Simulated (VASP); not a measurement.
# ZnS (R3m) in VASP: single point with PBE

Aim: the single point of ZnS with PBE.

Everything below comes from runs of VASP 6.6.1. Logs are shortened: lines on timing, memory, paths and dates and some standing lists are left out, and cuts for length are marked.

## (1) The cell of the first run

Symmetry: R3m, No. 160, trigonal system. Conventional cell: a = 3.846 Å, b = 3.846 Å, c = 65.696 Å, α = 90.00°, β = 90.00°, γ = 120.00°. Within 3.1 Å of Zn (site symmetry 3m) lie 4 S at 2.36 Å. Within 3.1 Å of Zn (site symmetry 3m) lie 4 S at 2.36 Å. Within 3.1 Å of Zn (site symmetry 3m) lie 4 S at 2.36 Å. Zn (site symmetry 3m) has 3 S at 2.36 Å within 3.1 Å. Within 3.1 Å of Zn (site symmetry 3m) lie 4 S at 2.36 Å. Zn (site symmetry 3m) has 4 S at 2.36 Å within 3.1 Å. Within 3.1 Å of S (site symmetry 3m) lie 4 Zn at 2.36 Å. Within 3.1 Å of S (site symmetry 3m) lie 4 Zn at 2.36 Å.

## (2) Single point, PBE (the distance across one plane changed)

Input file INCAR:

```
SYSTEM = ZnS
PREC = Accurate ; ENCUT = 520
EDIFF = 1E-6 ; ISMEAR = 0
SIGMA = 0.05 ; LREAL = .FALSE.
LASPH = .TRUE. ; NELM = 100
ALGO = Fast ; ISIF = 2
LWAVE = .FALSE. ; LCHARG = .FALSE.
GGA = PE ; ISYM = 0
NBANDS = 66
```

Input file KPOINTS:

```
Automatic mesh
0
G
  8 8 2
  0 0 0
```

Input file POSCAR:

```
ZnS
1.0
   -3.8462043731      0.0000000000      0.0000000000
   -1.9231021865     -3.3309106952      0.0000000000
   -1.9231021865     -1.1103035651     21.8985751533
Zn S
6 6
Direct
    0.0276078309      0.0276078309      0.5214265072
    0.5047752952      0.5047752952      0.0899241145
    0.4088575178      0.4088575178      0.3776774467
    0.9316900535      0.9316900535      0.8091798395
    0.3129439248      0.3129439248      0.6654182257
    0.7901113890      0.7901113890      0.2339158330
    0.4688185454      0.4688185454      0.1977943638
    0.9916510812      0.9916510812      0.6292967565
    0.2769907087      0.2769907087      0.7732778738
    0.7541581730      0.7541581730      0.3417754811
    0.3729685528      0.3729685528      0.4853443415
    0.8501360171      0.8501360171      0.0538419487
```

Potentials or basis: VASP PAW PBE potentials, release 64 (Zn, S).

On the command line:

```bash
cat potpaw_PBE.64/Zn/POTCAR potpaw_PBE.64/S/POTCAR > POTCAR
mpirun -np 1 vasp_std > vasp.out
```

OUTCAR:

```text
SYSTEM = ZnS
   PREC = Accurate
   ENCUT = 520
   EDIFF = 1E-6
   ISMEAR = 0
   LREAL = .FALSE.
   LASPH = .TRUE.
   NELM = 100
   ISIF = 2
   GGA = PE
   ISYM = 0

 ion  position               nearest neighbor table
   1  0.028  0.028  0.521-  11 2.36  11 2.36  11 2.36   8 2.36
   2  0.505  0.505  0.090-  12 2.36  12 2.36  12 2.36   7 2.36
   3  0.409  0.409  0.378-  10 2.36  10 2.36  10 2.36  11 2.36
   4  0.932  0.932  0.809-   9 2.36   9 2.36   9 2.36
   5  0.313  0.313  0.665-   8 2.36   8 2.36   8 2.36   9 2.36
   6  0.790  0.790  0.234-   7 2.36   7 2.36   7 2.36  10 2.36
   7  0.469  0.469  0.198-   6 2.36   6 2.36   6 2.36   2 2.36
   8  0.992  0.992  0.629-   5 2.36   5 2.36   5 2.36   1 2.36
   9  0.277  0.277  0.773-   4 2.36   4 2.36   4 2.36   5 2.36
  10  0.754  0.754  0.342-   3 2.36   3 2.36   3 2.36   6 2.36
  11  0.373  0.373  0.485-   1 2.36   1 2.36   1 2.36   3 2.36
  12  0.850  0.850  0.054-   2 2.36   2 2.36   2 2.36

IMPORTANT INFORMATION: All symmetrisations will be switched off!
NOSYMM: (Re-)initialisation of all symmetry stuff for point group C_1.

----------------------------------------------------------------------------------------

                                     Primitive cell

  volume of cell :     280.5506

  direct lattice vectors                    reciprocal lattice vectors
    -3.846204373  0.000000000  0.000000000    -0.259996584  0.150109098 -0.015221690
    -1.923102186 -3.330910695  0.000000000     0.000000000 -0.300218196 -0.015221690
    -1.923102186 -1.110303565 21.898575153     0.000000000  0.000000000  0.045665071

  length of vectors
     3.846204373  3.846204373 22.010876624     0.300603834  0.300603834  0.045665071

  position of ions in fractional coordinates (direct lattice)
     0.027607831  0.027607831  0.521426507
     0.504775295  0.504775295  0.089924115
     0.408857518  0.408857518  0.377677447
     0.931690053  0.931690053  0.809179839
     0.312943925  0.312943925  0.665418226
     0.790111389  0.790111389  0.233915833
     0.468818545  0.468818545  0.197794364
     0.991651081  0.991651081  0.629296756
     0.276990709  0.276990709  0.773277874
     0.754158173  0.754158173  0.341775481
     0.372968553  0.372968553  0.485344342
     0.850136017  0.850136017  0.053841949

  ion indices of the primitive-cell ions
   primitive index   ion index
                 1           1
                 2           2
                 3           3
                 4           4
                 5           5
                 6           6
                 7           7
                 8           8
                 9           9
                10          10
                11          11
                12          12

----------------------------------------------------------------------------------------

 KPOINTS: Automatic mesh

Automatic generation of k-mesh.
 Grid dimensions read from file:
 generate k-points for:    8    8    2

 Generating k-lattice:

  Cartesian coordinates                     Fractional coordinates (reciprocal lattice)
    -0.032499573  0.018763637 -0.001902711     0.125000000  0.000000000  0.000000000
     0.000000000 -0.037527275 -0.001902711     0.000000000  0.125000000 -0.000000000
     0.000000000  0.000000000  0.022832536     0.000000000  0.000000000  0.500000000

  Length of vectors
     0.037575479  0.037575479  0.022832536

  Shift w.r.t. Gamma in fractional coordinates (k-lattice)
     0.000000000  0.000000000  0.000000000

 -----------------------------------------------------------------------------
|                                                                             |
|           W    W    AA    RRRRR   N    N  II  N    N   GGGG   !!!           |
|           W    W   A  A   R    R  NN   N  II  NN   N  G    G  !!!           |
|           W    W  A    A  R    R  N N  N  II  N N  N  G       !!!           |
|           W WW W  AAAAAA  RRRRR   N  N N  II  N  N N  G  GGG   !            |
|           WW  WW  A    A  R   R   N   NN  II  N   NN  G    G                |
|           W    W  A    A  R    R  N    N  II  N    N   GGGG   !!!           |
|                                                                             |
|     Your reciprocal lattice and k-lattice belong to different lattice       |
|     classes:                                                                |
|                                                                             |
|        The reciprocal lattice is rhombohedral (trigonal),                   |
|        whereas your k-lattice is base-centered monoclinic.                  |
|                                                                             |
|     Results are often still useful ...                                      |
|                                                                             |
 -----------------------------------------------------------------------------

 WARNING: IBZKPT: internal override: KBLOWUP is changed to .FALSE.
      ... skipping the blow-up phase ...

 Subroutine IBZKPT returns following result:
 ===========================================

 Found     68 irreducible k-points:

 Following reciprocal coordinates:
            Coordinates               Weight
  0.000000  0.000000  0.000000      1.000000
  0.125000  0.000000  0.000000      2.000000
  0.250000  0.000000  0.000000      2.000000
  0.375000  0.000000  0.000000      2.000000
  0.500000  0.000000  0.000000      1.000000
  0.000000  0.125000 -0.000000      2.000000
[... 16 lines left out ...]
  0.125000  0.375000 -0.000000      2.000000
  0.250000  0.375000 -0.000000      2.000000
 [... further k-points ...]
   k-points           NKPTS =     68   k-points in BZ     NKDIM =     68   number of bands    NBANDS=     66
   number of dos      NEDOS =    301   number of ions     NIONS =     12
   total plane-waves  NPLWV = 151200
   dimension x,y,z NGX =    30 NGY =   30 NGZ =  168
   dimension x,y,z NGXF=    60 NGYF=   60 NGZF=  336
   ions per type =               6   6
   NGX,Y,Z   is equivalent  to a cutoff of  12.97, 12.97, 12.69 a.u.
   NGXF,Y,Z  is equivalent  to a cutoff of  25.93, 25.93, 25.38 a.u.
 SYSTEM =  ZnS
   PREC   = accura    normal or accurate (medium, high low for compatibility)
   ISTART =      0    job   : 0-new  1-cont  2-samecut
   ICHARG =      2    charge: 1-file 2-atom 10-const
   ISPIN  =      1    spin polarized calculation?
   LNONCOLLINEAR =      F non collinear calculations
   LSORBIT =      F    spin-orbit coupling
   LASPH  =      T    aspherical Exc in radial PAW
   ENCUT  =  520.0 eV  38.22 Ry    6.18 a.u.   7.15  7.15 40.93*2*pi/ulx,y,z
   NELM   =    100;   NELMIN=  2; NELMDL= -5     # of ELM steps
   EDIFF  = 0.1E-05   stopping-criterion for ELM
   LREAL  =      F    real-space projection
   EDIFFG = 0.1E-04   stopping-criterion for IOM
   NSW    =      0    number of steps for IOM
   IBRION =     -1    ionic relax: 0-MD 1-quasi-New 2-CG
   NFREE  =      0    steps in history (QN), initial steepest desc. (CG)
   ISIF   =      2    stress and relaxation
   ISYM   =      0    0-nonsym 1-usesym 2-fastsym
   POTIM  = 0.5000    time-step for ionic-motion
   TEBEG  =    0.0;   TEEND  =   0.0 temperature during run
   PSTRESS=    0.0 pullay stress
   NELECT =     108.0000    total number of electrons
   NUPDOWN=      -1.0000    fix difference up-down
   EMIN   =  10.00;   EMAX   =-10.00  energy-range for DOS
   EFERMI =   0.00;   METHOD = LEGACY
   ISMEAR =     0;   SIGMA  =   0.05  broadening in eV -4-tet -1-fermi 0-gaus
   EFERMI_NEDOS =   21; number of points for ismear=-14 and -15
   IALGO  =     68    algorithm
   IMIX   =      4    mixing-type and parameters
     AMIX     =   0.40;   BMIX     =  1.00
     AMIX_MAG =   1.60;   BMIX_MAG =  1.00
  volume/ion in A,a.u.               =      23.38       157.77
  Fermi-wavevector in a.u.,A,eV,Ry     =   1.190910  2.250494 19.296695  1.418267
  Thomas-Fermi vector in A             =   2.326984
   LORBIT       =      0    0 simple, 1 ext, 2 COOP (PROOUT), +10 PAW based schemes
   GGA     = PE    functional components
   LHFCALC =     F    Hartree Fock is set to
   AEXX    =    0.0000 exact exchange contribution
   IVDW    =     0    specifies the selected vdW correction
   LEPSILON=     F    determine dielectric tensor
   LRPA    =     F    only Hartree local field effects (RPA)
 non-spin polarized calculation
 RMM-DIIS sequential band-by-band and
 Gauss-broadening in eV      SIGMA  =   0.05
  energy-cutoff  :      520.00
  volume of cell :      280.55
 maximum number of plane-waves:      7608
 NGX is ok and might be reduce to    30

 number of electron     107.9999984 magnetization

 Free energy of the ion-electron system (eV)
  ---------------------------------------------------
  ext. energy  EPLUGINS =         0.00000000
  ---------------------------------------------------
  free energy    TOTEN  =       -39.15995706 eV

  energy without entropy =      -39.15792805  energy(sigma->0) =      -39.15894255

 E-fermi :   1.9260     XC(G=0):  -8.6219

 val. band max:        1.8197234464   @ k =   0.1250   0.1250   0.5000
 cond. band min:       1.9539496564   @ k =   0.5000   0.0000   0.5000
 fundamental gap:      0.1342262100
 Fermi energy:         1.9259819469

 k-point     1 :       0.0000    0.0000    0.0000
  band No.  band energies     occupation
      1     -13.3605      2.00000
      2     -12.6116      2.00000
      3     -11.9518      2.00000
      4     -11.3058      2.00000
      5     -10.6588      2.00000
      6      -9.7116      2.00000
[... 58 lines left out ...]
     65       7.8551      0.00000
     66       8.3061      0.00000

 k-point     2 :       0.1250    0.0000    0.0000
  band No.  band energies     occupation
      1     -13.2743      2.00000
      2     -12.5300      2.00000
      3     -11.8709      2.00000
      4     -11.2248      2.00000
      5     -10.5801      2.00000
      6      -9.6329      2.00000
[... 1576 lines left out ...]
     65       7.5420      0.00000
     66       7.8684      0.00000

 [... further k-points ...]

------------------------ aborting loop because EDIFF is reached ----------------------------------------

  FORCE on cell =-STRESS in cart. coord.  units (eV):
  Direction    XX          YY          ZZ          XY          YZ          ZX
  --------------------------------------------------------------------------------------
  -------------------------------------------------------------------------------------
  Total       -1.1232991     -1.1230131      1.5727379     -0.0002420     -0.0000428     -0.0000774
  in kB       -6.4149722     -6.4133392      8.9816418     -0.0013819     -0.0002446     -0.0004418
  external PRESSURE =      -1.2822232 kB  Pullay stress =       0.0000000 kB

 VOLUME and BASIS-vectors are now :
 -----------------------------------------------------------------------------
  energy-cutoff  :      520.00
  volume of cell :      280.55
      direct lattice vectors                 reciprocal lattice vectors
    -3.846204373  0.000000000  0.000000000    -0.259996584  0.150109098 -0.015221690
    -1.923102186 -3.330910695  0.000000000     0.000000000 -0.300218196 -0.015221690
    -1.923102186 -1.110303565 21.898575153     0.000000000  0.000000000  0.045665071

 POSITION                                       TOTAL-FORCE (eV/Angst)
 -----------------------------------------------------------------------------------
     -1.16203     -0.67090     11.41850         0.000267      0.000153     -0.417476
     -3.08514     -1.78120      1.96921         0.000350      0.000201     -0.351228
     -3.08514     -1.78120      8.27060         0.000169      0.000098     -0.412960
     -6.93134     -4.00181     17.71989        -0.000822     -0.000474     -0.427367
     -3.08514     -1.78120     14.57171        -0.000667     -0.000385     -0.500113
     -5.00824     -2.89151      5.12242        -0.000504     -0.000292     -0.412862
     -3.08514     -1.78120      4.33141         0.000216      0.000127      0.485340
     -6.93134     -4.00181     13.78070         0.000213      0.000124      0.397578
     -3.08514     -1.78120     16.93368         0.000213      0.000119      0.921239
     -5.00824     -2.89151      7.48440         0.000198      0.000113      0.410332
     -3.08514     -1.78120     10.62835         0.000160      0.000094      0.405392
     -5.00824     -2.89151      1.17906         0.000207      0.000123     -0.097875
 -----------------------------------------------------------------------------------
    total drift:                               -0.002382     -0.001366     -0.000349

  FREE ENERGIE OF THE ION-ELECTRON SYSTEM (eV)
  ---------------------------------------------------
  free  energy   TOTEN  =       -39.1599570552 eV

  energy  without entropy=      -39.1579280519  energy(sigma->0) =      -39.15894255
```

Run time: 66 min. Hardware: 1 thread of Oxide Virtual Turin-like, shared host; peak memory 0.94 GiB.

Results:

- Free energy: -39.1600 eV
- Pressure: -0.1 GPa
- Largest force: 0.921 eV/Å
- Band gap on the k mesh: zero (bands 54 and 55 overlap by 0.28 eV)

Forces on the atoms (eV/Å):
```
Zn   0.000  0.000 -0.417
Zn   0.000  0.000 -0.351
Zn   0.000  0.000 -0.413
Zn  -0.001  0.000 -0.427
Zn  -0.001  0.000 -0.500
Zn  -0.001  0.000 -0.413
S    0.000  0.000  0.485
S    0.000  0.000  0.398
S    0.000  0.000  0.921
S    0.000  0.000  0.410
S    0.000  0.000  0.405
S    0.000  0.000 -0.098
```

Stress tensor (GPa, compression positive):
```
-0.64  0.00  0.00
 0.00 -0.64  0.00
 0.00  0.00  0.90
```

Levels at points of the mesh, in eV from the Fermi level:
```csv
k point,band 51,band 52,band 53,band 54,band 55,band 56,band 57,band 58
"(0.00, 0.00, 0.00)",-0.47,-0.47,-0.35,0.31,0.31,1.02,1.62,1.97
"(0.50, 0.00, 0.00)",-1.67,-1.55,-0.73,-0.46,0.03,1.59,1.89,2.47
"(0.00, 0.50, 0.00)",-1.67,-1.55,-0.73,-0.46,0.03,1.59,1.89,2.47
"(0.50, 0.50, 0.00)",-1.67,-1.55,-0.73,-0.45,0.03,1.59,1.88,2.48
"(0.00, 0.00, 0.50)",-0.47,-0.47,-0.22,0.31,0.31,1.03,1.56,1.97
"(0.50, 0.00, 0.50)",-1.67,-1.55,-0.73,-0.45,0.03,1.59,1.88,2.48
"(0.00, 0.50, 0.50)",-1.67,-1.55,-0.73,-0.45,0.03,1.59,1.88,2.48
"(0.50, 0.50, 0.50)",-1.67,-1.55,-0.73,-0.46,0.03,1.59,1.89,2.47
```

Caveat: the cell differs from its parent crystal (the distance across one plane changed); semilocal functionals underestimate gaps, and a narrow one can read as zero.

The gap in the log of VASP goes by the Fermi energy; the results here count the filled bands.